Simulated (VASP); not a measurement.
# Y4F3 (Im-3m) in VASP: single point with PBE

Aim: the single point of Y4F3 with PBE.

Everything below comes from runs of VASP 6.6.1. Logs are shortened: lines on timing, memory, paths and dates and some standing lists are left out, and cuts for length are marked.

## (1) The cell of the first run

The structure is cubic, space group Im-3m (No. 229). The conventional cell has a = 6.573 Å, b = 6.573 Å, c = 6.573 Å, α = 90.00°, β = 90.00°, γ = 90.00°. Y (site symmetry -3m) has 6 F at 2.85 Å and 6 Y at 3.29 Å within 3.8 Å. Within 3.8 Å of F (site symmetry 4/mmm) lie 8 Y at 2.85 Å and 4 F at 3.29 Å.

The cell was generated, and may not be a known phase.

## (2) Single point, PBE

INCAR reads:

```
SYSTEM = Y4F3
PREC = Accurate ; ENCUT = 600
EDIFF = 1E-6 ; ISMEAR = 0
SIGMA = 0.2 ; LREAL = .FALSE.
LASPH = .TRUE. ; NELM = 120
ALGO = Normal ; ISIF = 2
LWAVE = .FALSE. ; LCHARG = .FALSE.
GGA = PE ; NBANDS = 42
GGA_COMPAT = .FALSE.
```

KPOINTS reads:

```
Automatic mesh
0
G
  4 4 4
  0 0 0
```

POSCAR reads:

```
Y4F3
1.0
   -3.2866205124      3.2866205124      3.2866205124
    3.2866205124     -3.2866205124      3.2866205124
    3.2866205124      3.2866205124     -3.2866205124
Y F
4 3
Direct
    0.5000000000      0.5000000000      0.5000000000
    0.0000000000      0.0000000000      0.5000000000
    0.0000000000      0.5000000000      0.0000000000
    0.5000000000      0.0000000000      0.0000000000
    0.0000000000      0.5000000000      0.5000000000
    0.5000000000      0.0000000000      0.5000000000
    0.5000000000      0.5000000000      0.0000000000
```

Potentials or basis: VASP PAW PBE potentials, release 64 (Y_sv, F).

Launch:

```
cat potpaw_PBE.64/Y_sv/POTCAR potpaw_PBE.64/F/POTCAR > POTCAR
mpirun -np 1 vasp_std > vasp.out
```

OUTCAR:

```text
SYSTEM = Y4F3
   PREC = Accurate
   ENCUT = 600
   EDIFF = 1E-6
   ISMEAR = 0
   LREAL = .FALSE.
   LASPH = .TRUE.
   NELM = 120
   ISIF = 2
   GGA = PE

 ion  position               nearest neighbor table
   1  0.500  0.500  0.500-   5 2.85   6 2.85   7 2.85   7 2.85   6 2.85   5 2.85   2 3.29   3 3.29
                             4 3.29   4 3.29   3 3.29   2 3.29
   2  0.000  0.000  0.500-   5 2.85   6 2.85   7 2.85   5 2.85   6 2.85   7 2.85   1 3.29   3 3.29
                             3 3.29   4 3.29   1 3.29   4 3.29
   3  0.000  0.500  0.000-   5 2.85   6 2.85   7 2.85   5 2.85   7 2.85   6 2.85   1 3.29   2 3.29
                             2 3.29   1 3.29   4 3.29   4 3.29
   4  0.500  0.000  0.000-   5 2.85   6 2.85   7 2.85   6 2.85   7 2.85   5 2.85   1 3.29   2 3.29
                             1 3.29   2 3.29   3 3.29   3 3.29
   5  0.000  0.500  0.500-   1 2.85   2 2.85   3 2.85   4 2.85   3 2.85   2 2.85   1 2.85   4 2.85

   6  0.500  0.000  0.500-   1 2.85   2 2.85   3 2.85   4 2.85   4 2.85   1 2.85   2 2.85   3 2.85

   7  0.500  0.500  0.000-   1 2.85   2 2.85   3 2.85   4 2.85   1 2.85   4 2.85   3 2.85   2 2.85

  LATTYP: Found a body centered cubic cell.
 ALAT       =     6.5732410248

  Lattice vectors:

 A1 = (  -3.2866205124,   3.2866205124,   3.2866205124)
 A2 = (   3.2866205124,  -3.2866205124,   3.2866205124)
 A3 = (   3.2866205124,   3.2866205124,  -3.2866205124)

Analysis of symmetry for initial positions (statically):
=====================================================================
 Subroutine PRICEL returns:
 Original cell was already a primitive cell.

 Routine SETGRP: Setting up the symmetry group for a
 body centered cubic supercell.

 Subroutine GETGRP returns: Found 48 space group operations
 (whereof 48 operations were pure point group operations)
 out of a pool of 48 trial point group operations.

The static configuration has the point symmetry O_h .

Analysis of symmetry for dynamics (positions and initial velocities):
=====================================================================
 Subroutine PRICEL returns:
 Original cell was already a primitive cell.

 Routine SETGRP: Setting up the symmetry group for a
 body centered cubic supercell.

 Subroutine GETGRP returns: Found 48 space group operations
 (whereof 48 operations were pure point group operations)
 out of a pool of 48 trial point group operations.

The dynamic configuration has the point symmetry O_h .

 Subroutine INISYM returns: Found 48 space group operations
 (whereof 48 operations are pure point group operations),
 and found     1 'primitive' translations

[... 93 lines left out ...]
   ISIF   =      2    stress and relaxation
   ISYM   =      2    0-nonsym 1-usesym 2-fastsym
   POTIM  = 0.5000    time-step for ionic-motion
   TEBEG  =    0.0;   TEEND  =   0.0 temperature during run
   PSTRESS=    0.0 pullay stress
   NELECT =      65.0000    total number of electrons
   NUPDOWN=      -1.0000    fix difference up-down
   EMIN   =  10.00;   EMAX   =-10.00  energy-range for DOS
   EFERMI =   0.00;   METHOD = LEGACY
   ISMEAR =     0;   SIGMA  =   0.20  broadening in eV -4-tet -1-fermi 0-gaus
   EFERMI_NEDOS =   21; number of points for ismear=-14 and -15
   IALGO  =     38    algorithm
   IMIX   =      4    mixing-type and parameters
     AMIX     =   0.40;   BMIX     =  1.00
     AMIX_MAG =   1.60;   BMIX_MAG =  1.00
  volume/ion in A,a.u.               =      20.29       136.90
  Fermi-wavevector in a.u.,A,eV,Ry     =   1.261662  2.384196 21.657635  1.591791
  Thomas-Fermi vector in A             =   2.395110
   LORBIT       =      0    0 simple, 1 ext, 2 COOP (PROOUT), +10 PAW based schemes
   GGA     = PE    functional components
   LHFCALC =     F    Hartree Fock is set to
   AEXX    =    0.0000 exact exchange contribution
   IVDW    =     0    specifies the selected vdW correction
   LEPSILON=     F    determine dielectric tensor
   LRPA    =     F    only Hartree local field effects (RPA)
 non-spin polarized calculation
 Gauss-broadening in eV      SIGMA  =   0.20
  energy-cutoff  :      600.00
  volume of cell :      142.01
 maximum number of plane-waves:      4765
 NGX is ok and might be reduce to    48

 number of electron      64.9999976 magnetization

 Free energy of the ion-electron system (eV)
  ---------------------------------------------------
  ext. energy  EPLUGINS =         0.00000000
  ---------------------------------------------------
  free energy    TOTEN  =       -39.24049175 eV

  energy without entropy =      -39.03367987  energy(sigma->0) =      -39.13708581

 E-fermi :   4.4348     XC(G=0):  -9.9390

 val. band max:        4.3707140922   @ k =   0.2500   0.2500   0.0000
 cond. band min:       4.4490380082   @ k =   0.2500   0.0000   0.0000
 fundamental gap:      0.0783239159
 Fermi energy:         4.4348101145

 k-point     1 :       0.0000    0.0000    0.0000
  band No.  band energies     occupation
      1     -38.9005      2.00000
      2     -38.7740      2.00000
      3     -38.7740      2.00000
      4     -38.7740      2.00000
      5     -21.0579      2.00000
      6     -20.9633      2.00000
[... 349 lines left out ...]
     41       7.4008      0.00000
     42       7.4040      0.00000

------------------------ aborting loop because EDIFF is reached ----------------------------------------

  FORCE on cell =-STRESS in cart. coord.  units (eV):
  Direction    XX          YY          ZZ          XY          YZ          ZX
  --------------------------------------------------------------------------------------
  -------------------------------------------------------------------------------------
  Total        0.1104021      0.1104021      0.1104021     -0.0000000      0.0000000     -0.0000000
  in kB        1.2456018      1.2456018      1.2456018     -0.0000000      0.0000000     -0.0000000
  external PRESSURE =       1.2456018 kB  Pullay stress =       0.0000000 kB

 VOLUME and BASIS-vectors are now :
 -----------------------------------------------------------------------------
  energy-cutoff  :      600.00
  volume of cell :      142.01
      direct lattice vectors                 reciprocal lattice vectors
    -3.286620512  3.286620512  3.286620512     0.000000000  0.152131954  0.152131954
     3.286620512 -3.286620512  3.286620512     0.152131954  0.000000000  0.152131954
     3.286620512  3.286620512 -3.286620512     0.152131954  0.152131954  0.000000000

 POSITION                                       TOTAL-FORCE (eV/Angst)
 -----------------------------------------------------------------------------------
      1.64331      1.64331      1.64331         0.000000      0.000000      0.000000
      1.64331      1.64331     -1.64331        -0.000000     -0.000000      0.000000
      1.64331     -1.64331      1.64331         0.000000     -0.000000      0.000000
     -1.64331      1.64331      1.64331         0.000000     -0.000000     -0.000000
      3.28662      0.00000      0.00000         0.000000      0.000000     -0.000000
      0.00000      3.28662      0.00000        -0.000000     -0.000000     -0.000000
      0.00000      0.00000      3.28662        -0.000000      0.000000      0.000000
 -----------------------------------------------------------------------------------
    total drift:                                0.000000      0.000000     -0.000000

  FREE ENERGIE OF THE ION-ELECTRON SYSTEM (eV)
  ---------------------------------------------------
  free  energy   TOTEN  =       -39.2404917500 eV

  energy  without entropy=      -39.0336798699  energy(sigma->0) =      -39.13708581
```

OSZICAR:

```text
N       E                     dE             d eps       ncg     rms          rms(c)
DAV:   1     0.459176230459E+03    0.45918E+03   -0.35950E+04   672   0.168E+03
DAV:   2    -0.227131249196E+01   -0.46145E+03   -0.44806E+03   798   0.405E+02
DAV:   3    -0.376239207787E+02   -0.35353E+02   -0.33385E+02   888   0.882E+01
DAV:   4    -0.417242762768E+02   -0.41004E+01   -0.39692E+01  1102   0.205E+01
DAV:   5    -0.418622435674E+02   -0.13797E+00   -0.13751E+00   880   0.379E+00    0.272E+01
DAV:   6    -0.392988837671E+02    0.25634E+01   -0.12821E+01   718   0.145E+01    0.184E+01
DAV:   7    -0.392019457644E+02    0.96938E-01   -0.18784E+00   854   0.597E+00    0.964E+00
DAV:   8    -0.392360619879E+02   -0.34116E-01   -0.21545E-01  1000   0.193E+00    0.119E+00
DAV:   9    -0.392393248549E+02   -0.32629E-02   -0.36497E-02   864   0.785E-01    0.440E-01
DAV:  10    -0.392399072012E+02   -0.58235E-03   -0.25060E-03   960   0.190E-01    0.315E-01
DAV:  11    -0.392404888938E+02   -0.58169E-03   -0.19089E-03   764   0.258E-01    0.913E-02
DAV:  12    -0.392404929668E+02   -0.40730E-05   -0.12988E-04  1030   0.428E-02    0.519E-02
DAV:  13    -0.392404935245E+02   -0.55766E-06   -0.48348E-05   780   0.400E-02    0.151E-02
DAV:  14    -0.392404919881E+02    0.15363E-05   -0.16090E-05   704   0.199E-02    0.427E-03
DAV:  15    -0.392404917500E+02    0.23817E-06   -0.10222E-06   506   0.421E-03
   1 F= -.39240492E+02 E0= -.39137086E+02  d E =-.206812E+00
```

stdout:

```text
POSCAR found type information on POSCAR Y F
 POSCAR found :  2 types and       7 ions
 scaLAPACK will be used
 LDA part: xc-table for (Slater+PW92), standard interpolation
 POSCAR, INCAR and KPOINTS ok, starting setup
 FFT: planning ... GRIDC
 FFT: planning ... GRID_SOFT
 FFT: planning ... GRID
 WAVECAR not read
 entering main loop
```

It took 98 s on 1 thread of Intel Xeon 8481C, shared host; peak memory 0.35 GiB.

Results:

| Item | Value |
| --- | --- |
| Free energy | -39.2405 eV |
| Pressure | 0.1 GPa |
| Band gap on the k mesh | zero (an odd number of electrons rules out a gap without spin polarisation) |

Caveat: an odd number of electrons without spin polarisation forces a metal; a magnetic or distorted state may lie lower.

The gap in the log of VASP goes by the Fermi energy; the results here count the filled bands.